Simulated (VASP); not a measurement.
# Ca7S8 (a cell with a defect) in VASP: single point with LDA

Aim: the single point of Ca7S8 (a cell with a defect) with LDA.

Everything below comes from runs of VASP 6.6.1. Logs are shortened: lines on timing, memory, paths and dates and some standing lists are left out, and cuts for length are marked.

**1. The cell of the first run**

The cell holds a defect, 15 atoms: a = 8.051 Å, b = 8.051 Å, c = 8.051 Å, α = 60.00°, β = 60.00°, γ = 60.00°.

**2. Single point, LDA, collinear spin**

Input file INCAR:

```
ALGO = Normal ; EDIFF = 1E-6
ENCUT = 400 ; GGA = CA
GGA_COMPAT = False ; ISIF = 2
ISMEAR = -1 ; ISPIN = 2
LASPH = True ; LCHARG = False
LORBIT = 11 ; LREAL = False
LWAVE = False ; MAGMOM = 0 0 0 0 0 0 0 0 0.3333 0.3333 0.3333 0.3333 0.3333 0.3333 0
NBANDS = 76 ; NELM = 200
PREC = Accurate ; SIGMA = 0.1
```

Input file KPOINTS:

```
k-points
0
Gamma
  4 4 4
```

Input file POSCAR:

```
Ca7S8
1.0
    0.0000000000      5.6932169200      5.6932169200
    5.6932169200      0.0000000000      5.6932169200
    5.6932169200      5.6932169200      0.0000000000
Ca S
7 8
Direct
    0.0000000000      0.0000000000      0.5000000000
    0.0000000000      0.5000000000      0.0000000000
    0.0000000000      0.5000000000      0.5000000000
    0.5000000000      0.0000000000      0.0000000000
    0.5000000000      0.0000000000      0.5000000000
    0.5000000000      0.5000000000      0.0000000000
    0.5000000000      0.5000000000      0.5000000000
    0.2500000000      0.2500000000      0.2500000000
    0.2576796640      0.2576796640      0.7423203360
    0.2576796640      0.7423203360      0.2576796640
    0.2576796640      0.7423203360      0.7423203360
    0.7423203360      0.2576796640      0.2576796640
    0.7423203360      0.2576796640      0.7423203360
    0.7423203360      0.7423203360      0.2576796640
    0.7500000000      0.7500000000      0.7500000000
```

Potentials or basis: VASP PAW LDA potentials, release 64 (Ca_sv, S).

Command:

```
$ cat potpaw_LDA.64/Ca_sv/POTCAR potpaw_LDA.64/S/POTCAR > POTCAR
$ mpirun -np 1 vasp_std > vasp.out
```

OUTCAR:

```text
EDIFF = 1E-6
   ENCUT = 400
   GGA = CA
   ISIF = 2
   ISMEAR = -1
   ISPIN = 2
   LASPH = True
   LORBIT = 11
   LREAL = False
   NELM = 200
   PREC = Accurate

 ion  position               nearest neighbor table
   1  0.000  0.000  0.500-   8 2.85  15 2.85  11 2.85  12 2.85  13 2.85  10 2.85
   2  0.000  0.500  0.000-   8 2.85  15 2.85  11 2.85  12 2.85  14 2.85   9 2.85
   3  0.000  0.500  0.500-   8 2.85  15 2.85  10 2.85  13 2.85  14 2.85   9 2.85
   4  0.500  0.000  0.000-   8 2.85  15 2.85  10 2.85  13 2.85  14 2.85   9 2.85
   5  0.500  0.000  0.500-   8 2.85  15 2.85  11 2.85  12 2.85  14 2.85   9 2.85
   6  0.500  0.500  0.000-   8 2.85  15 2.85  11 2.85  12 2.85  13 2.85  10 2.85
   7  0.500  0.500  0.500-   9 2.76  10 2.76  11 2.76  12 2.76  13 2.76  14 2.76
   8  0.250  0.250  0.250-   1 2.85   2 2.85   3 2.85   4 2.85   5 2.85   6 2.85
   9  0.258  0.258  0.742-   7 2.76   3 2.85   4 2.85   5 2.85   2 2.85
  10  0.258  0.742  0.258-   7 2.76   3 2.85   4 2.85   6 2.85   1 2.85
  11  0.258  0.742  0.742-   7 2.76   2 2.85   5 2.85   6 2.85   1 2.85
  12  0.742  0.258  0.258-   7 2.76   2 2.85   5 2.85   6 2.85   1 2.85
  13  0.742  0.258  0.742-   7 2.76   3 2.85   4 2.85   6 2.85   1 2.85
  14  0.742  0.742  0.258-   7 2.76   3 2.85   4 2.85   5 2.85   2 2.85
  15  0.750  0.750  0.750-   1 2.85   2 2.85   3 2.85   4 2.85   5 2.85   6 2.85

  LATTYP: Found a face centered cubic cell.
 ALAT       =    11.3864338400

  Lattice vectors:

 A1 = (   0.0000000000,   5.6932169200,   5.6932169200)
 A2 = (   5.6932169200,   0.0000000000,   5.6932169200)
 A3 = (   5.6932169200,   5.6932169200,   0.0000000000)

Analysis of symmetry for initial positions (statically):
=====================================================================
 Subroutine PRICEL returns:
 Original cell was already a primitive cell.

 Routine SETGRP: Setting up the symmetry group for a
 face centered cubic supercell.

 Subroutine GETGRP returns: Found 48 space group operations
 (whereof 48 operations were pure point group operations)
 out of a pool of 48 trial point group operations.

The static configuration has the point symmetry O_h .

Analysis of symmetry for dynamics (positions and initial velocities):
=====================================================================
 Subroutine PRICEL returns:
 Original cell was already a primitive cell.

 Routine SETGRP: Setting up the symmetry group for a
 face centered cubic supercell.

 Subroutine GETGRP returns: Found 48 space group operations
 (whereof 48 operations were pure point group operations)
 out of a pool of 48 trial point group operations.

The dynamic configuration has the point symmetry O_h .

Analysis of structural, dynamic, and magnetic symmetry:
=====================================================================
 Subroutine PRICEL returns:
 Original cell was already a primitive cell.

 Routine SETGRP: Setting up the symmetry group for a
 face centered cubic supercell.

 Subroutine GETGRP returns: Found 48 space group operations
 (whereof 48 operations were pure point group operations)
 out of a pool of 48 trial point group operations.

The overall configuration has the point symmetry O_h .

 Subroutine INISYM returns: Found 48 space group operations
 (whereof 48 operations are pure point group operations),
 and found     1 'primitive' translations

----------------------------------------------------------------------------------------

                                     Primitive cell

  volume of cell :     369.0653

  direct lattice vectors                    reciprocal lattice vectors
     0.000000000  5.693216920  5.693216920    -0.087823810  0.087823810  0.087823810
     5.693216920  0.000000000  5.693216920     0.087823810 -0.087823810  0.087823810
     5.693216920  5.693216920  0.000000000     0.087823810  0.087823810 -0.087823810

  length of vectors
     8.051424582  8.051424582  8.051424582     0.152115301  0.152115301  0.152115301

  position of ions in fractional coordinates (direct lattice)
     0.000000000  0.000000000  0.500000000
     0.000000000  0.500000000  0.000000000
     0.000000000  0.500000000  0.500000000
     0.500000000  0.000000000  0.000000000
     0.500000000  0.000000000  0.500000000
     0.500000000  0.500000000  0.000000000
     0.500000000  0.500000000  0.500000000
     0.250000000  0.250000000  0.250000000
     0.257679664  0.257679664  0.742320336
     0.257679664  0.742320336  0.257679664
     0.257679664  0.742320336  0.742320336
     0.742320336  0.257679664  0.257679664
     0.742320336  0.257679664  0.742320336
     0.742320336  0.742320336  0.257679664
     0.750000000  0.750000000  0.750000000

  ion indices of the primitive-cell ions
   primitive index   ion index
                 1           1
                 2           2
                 3           3
[... 54 lines left out ...]
   ions per type =               7   8
   NGX,Y,Z   is equivalent  to a cutoff of  11.15, 11.15, 11.15 a.u.
   NGXF,Y,Z  is equivalent  to a cutoff of  22.30, 22.30, 22.30 a.u.
 SYSTEM =  unknown system
   PREC   = accura    normal or accurate (medium, high low for compatibility)
   ISTART =      0    job   : 0-new  1-cont  2-samecut
   ICHARG =      2    charge: 1-file 2-atom 10-const
   ISPIN  =      2    spin polarized calculation?
   LNONCOLLINEAR =      F non collinear calculations
   LSORBIT =      F    spin-orbit coupling
   LASPH  =      T    aspherical Exc in radial PAW
   ENCUT  =  400.0 eV  29.40 Ry    5.42 a.u.  13.13 13.13 13.13*2*pi/ulx,y,z
   NELM   =    200;   NELMIN=  2; NELMDL= -5     # of ELM steps
   EDIFF  = 0.1E-05   stopping-criterion for ELM
   LREAL  =      F    real-space projection
   EDIFFG = 0.1E-04   stopping-criterion for IOM
   NSW    =      0    number of steps for IOM
   IBRION =     -1    ionic relax: 0-MD 1-quasi-New 2-CG
   NFREE  =      0    steps in history (QN), initial steepest desc. (CG)
   ISIF   =      2    stress and relaxation
   ISYM   =      2    0-nonsym 1-usesym 2-fastsym
   POTIM  = 0.5000    time-step for ionic-motion
   TEBEG  =    0.0;   TEEND  =   0.0 temperature during run
   PSTRESS=    0.0 pullay stress
   NELECT =     118.0000    total number of electrons
   NUPDOWN=      -1.0000    fix difference up-down
   EMIN   =  10.00;   EMAX   =-10.00  energy-range for DOS
   EFERMI =   0.00;   METHOD = LEGACY
   ISMEAR =    -1;   SIGMA  =   0.10  broadening in eV -4-tet -1-fermi 0-gaus
   EFERMI_NEDOS =   21; number of points for ismear=-14 and -15
   IALGO  =     38    algorithm
   IMIX   =      4    mixing-type and parameters
     AMIX     =   0.40;   BMIX     =  1.00
     AMIX_MAG =   1.60;   BMIX_MAG =  1.00
  volume/ion in A,a.u.               =      24.60       166.04
  Fermi-wavevector in a.u.,A,eV,Ry     =   1.119441  2.115436 17.050107  1.253148
  Thomas-Fermi vector in A             =   2.256080
   LORBIT       =     11    0 simple, 1 ext, 2 COOP (PROOUT), +10 PAW based schemes
   GGA     = CA    functional components
   LHFCALC =     F    Hartree Fock is set to
   AEXX    =    0.0000 exact exchange contribution
   IVDW    =     0    specifies the selected vdW correction
   LEPSILON=     F    determine dielectric tensor
   LRPA    =     F    only Hartree local field effects (RPA)
 spin polarized calculation
  energy-cutoff  :      400.00
  volume of cell :      369.07
 maximum number of plane-waves:      6754
 NGX is ok and might be reduce to    54
   NGX = 27   NGY = 27   NGZ = 27

 number of electron     118.0000036 magnetization       0.0011189

 number of electron     118.0000036 magnetization      -0.0001904

 Free energy of the ion-electron system (eV)
  ---------------------------------------------------
  ext. energy  EPLUGINS =         0.00000000
  ---------------------------------------------------
  free energy    TOTEN  =       -81.34880643 eV

  energy without entropy =      -81.07063269  energy(sigma->0) =      -81.20971956

 E-fermi :   1.6863     XC(G=0):  -9.3511

 val. band max:        1.6686327495   @ k =   0.5000   0.2500   0.0000
 cond. band min:       1.7141049771   @ k =   0.5000   0.0000   0.0000
 fundamental gap:      0.0454722276
 Fermi energy:         1.6863203802

 spin component 1

 k-point     1 :       0.0000    0.0000    0.0000
  band No.  band energies     occupation
      1     -36.8533      1.00000
      2     -36.8448      1.00000
      3     -36.8448      1.00000
      4     -36.8448      1.00000
      5     -36.8410      1.00000
      6     -36.8410      1.00000
[... 581 lines left out ...]
     70       7.0225      0.00000
     71       7.0410      0.00000
 Fermi energy:         1.6863203802

 spin component 2

 k-point     1 :       0.0000    0.0000    0.0000
  band No.  band energies     occupation
      1     -36.8533      1.00000
      2     -36.8448      1.00000
      3     -36.8448      1.00000
      4     -36.8448      1.00000
      5     -36.8410      1.00000
      6     -36.8410      1.00000
[... 581 lines left out ...]
     70       7.0225      0.00000
     71       7.0410      0.00000
 [bands above 71 left out]

------------------------ aborting loop because EDIFF is reached ----------------------------------------

  FORCE on cell =-STRESS in cart. coord.  units (eV):
  Direction    XX          YY          ZZ          XY          YZ          ZX
  --------------------------------------------------------------------------------------
  -------------------------------------------------------------------------------------
  Total       -8.3888380     -8.3888380     -8.3888380     -0.0000000     -0.0000000      0.0000000
  in kB      -36.4174220    -36.4174220    -36.4174220     -0.0000000     -0.0000000      0.0000000
  external PRESSURE =     -36.4174220 kB  Pullay stress =       0.0000000 kB

 VOLUME and BASIS-vectors are now :
 -----------------------------------------------------------------------------
  energy-cutoff  :      400.00
  volume of cell :      369.07
      direct lattice vectors                 reciprocal lattice vectors
     0.000000000  5.693216920  5.693216920    -0.087823810  0.087823810  0.087823810
     5.693216920  0.000000000  5.693216920     0.087823810 -0.087823810  0.087823810
     5.693216920  5.693216920  0.000000000     0.087823810  0.087823810 -0.087823810

 POSITION                                       TOTAL-FORCE (eV/Angst)
 -----------------------------------------------------------------------------------
      2.84661      2.84661      0.00000        -0.000000      0.000000     -0.000000
      2.84661      0.00000      2.84661        -0.000000      0.000000     -0.000000
      5.69322      2.84661      2.84661        -0.000000      0.000000     -0.000000
      0.00000      2.84661      2.84661        -0.000000      0.000000     -0.000000
      2.84661      5.69322      2.84661        -0.000000      0.000000     -0.000000
      2.84661      2.84661      5.69322        -0.000000      0.000000     -0.000000
      5.69322      5.69322      5.69322        -0.000000      0.000000     -0.000000
      2.84661      2.84661      2.84661        -0.000000      0.000000     -0.000000
      5.69322      5.69322      2.93405        -0.000000      0.000000      0.025442
      5.69322      2.93405      5.69322        -0.000000      0.025442     -0.000000
      8.45238      5.69322      5.69322        -0.025442      0.000000     -0.000000
      2.93405      5.69322      5.69322         0.025442      0.000000     -0.000000
      5.69322      8.45238      5.69322        -0.000000     -0.025442     -0.000000
      5.69322      5.69322      8.45238        -0.000000      0.000000     -0.025442
      8.53983      8.53983      8.53983         0.000000      0.000000      0.000000
 -----------------------------------------------------------------------------------
    total drift:                               -0.000000     -0.000000     -0.000000

  FREE ENERGIE OF THE ION-ELECTRON SYSTEM (eV)
  ---------------------------------------------------
  free  energy   TOTEN  =       -81.3488064280 eV

  energy  without entropy=      -81.0706326905  energy(sigma->0) =      -81.20971956

 total charge

# of ion       s       p       d       tot
------------------------------------------
    1        2.033   5.847   0.250   8.130
    2        2.033   5.847   0.250   8.130
    3        2.033   5.847   0.250   8.130
    4        2.033   5.847   0.250   8.130
    5        2.033   5.847   0.250   8.130
    6        2.033   5.847   0.250   8.130
    7        2.044   5.852   0.315   8.211
    8        1.317   2.441   0.000   3.757
    9        1.330   2.386   0.000   3.716
   10        1.330   2.386   0.000   3.716
   11        1.330   2.386   0.000   3.716
   12        1.330   2.386   0.000   3.716
   13        1.330   2.386   0.000   3.716
   14        1.330   2.386   0.000   3.716
   15        1.317   2.441   0.000   3.757
--------------------------------------------------
tot         24.854  60.135   1.816  86.804

 magnetization (x)

# of ion       s       p       d       tot
------------------------------------------
    1       -0.000   0.000   0.000   0.000
    2       -0.000   0.000   0.000   0.000
    3       -0.000   0.000   0.000   0.000
    4       -0.000   0.000   0.000   0.000
    5       -0.000   0.000   0.000   0.000
    6       -0.000   0.000   0.000   0.000
    7        0.000  -0.000   0.000  -0.000
    8       -0.000   0.000   0.000   0.000
    9       -0.000  -0.000   0.000  -0.000
   10       -0.000  -0.000   0.000  -0.000
   11       -0.000  -0.000   0.000  -0.000
   12       -0.000  -0.000   0.000  -0.000
   13       -0.000  -0.000   0.000  -0.000
   14       -0.000  -0.000   0.000  -0.000
   15       -0.000   0.000   0.000   0.000
--------------------------------------------------
tot         -0.000  -0.000   0.000  -0.000
```

It took 15 min on 1 thread of Intel Xeon 8259CL, shared host; peak memory 0.44 GiB.

What came out:

| Item | Value |
| --- | --- |
| Free energy | -81.3488 eV |
| Pressure | -3.6 GPa |
| Largest force | 0.025 eV/Å |
| Band gap on the k mesh | zero (filled and empty bands overlap) |
| Net moment | 0.00 μB per cell |
| Valence electrons inside the program's atomic spheres | Ca 8.13, 8.21 (each value once); S 3.76, 3.72 (each value once) |

Forces in eV/Å, atoms in the order of the input:
```
Ca   0.000  0.000  0.000
Ca   0.000  0.000  0.000
Ca   0.000  0.000  0.000
Ca   0.000  0.000  0.000
Ca   0.000  0.000  0.000
Ca   0.000  0.000  0.000
Ca   0.000  0.000  0.000
S    0.000  0.000  0.000
S    0.000  0.000  0.025
S    0.000  0.025  0.000
S   -0.025  0.000  0.000
S    0.025  0.000  0.000
S    0.000 -0.025  0.000
S    0.000  0.000 -0.025
S    0.000  0.000  0.000
```

Levels at points of the mesh, in eV from the Fermi level:
Spin up:
```csv
k point,band 55,band 56,band 57,band 58,band 59,band 60,band 61,band 62
"(0.00, 0.00, 0.00)",-0.50,-0.39,-0.39,0.31,0.31,0.31,2.74,2.74
"(0.50, 0.00, 0.00)",-0.69,-0.69,-0.45,-0.45,0.03,0.03,3.98,4.03
"(0.50, 0.50, 0.00)",-0.77,-0.31,-0.30,-0.30,-0.12,-0.12,3.15,3.90
```
Spin down:
```tsv
k point	band 56	band 57	band 58	band 59	band 60	band 61
(0.00, 0.00, 0.00)	-0.39	-0.39	0.31	0.31	0.31	2.74
(0.50, 0.00, 0.00)	-0.69	-0.45	-0.45	0.03	0.03	3.98
(0.50, 0.50, 0.00)	-0.31	-0.30	-0.30	-0.12	-0.12	3.15
```

The gap in the log of VASP goes by the Fermi energy; the results here count the filled bands.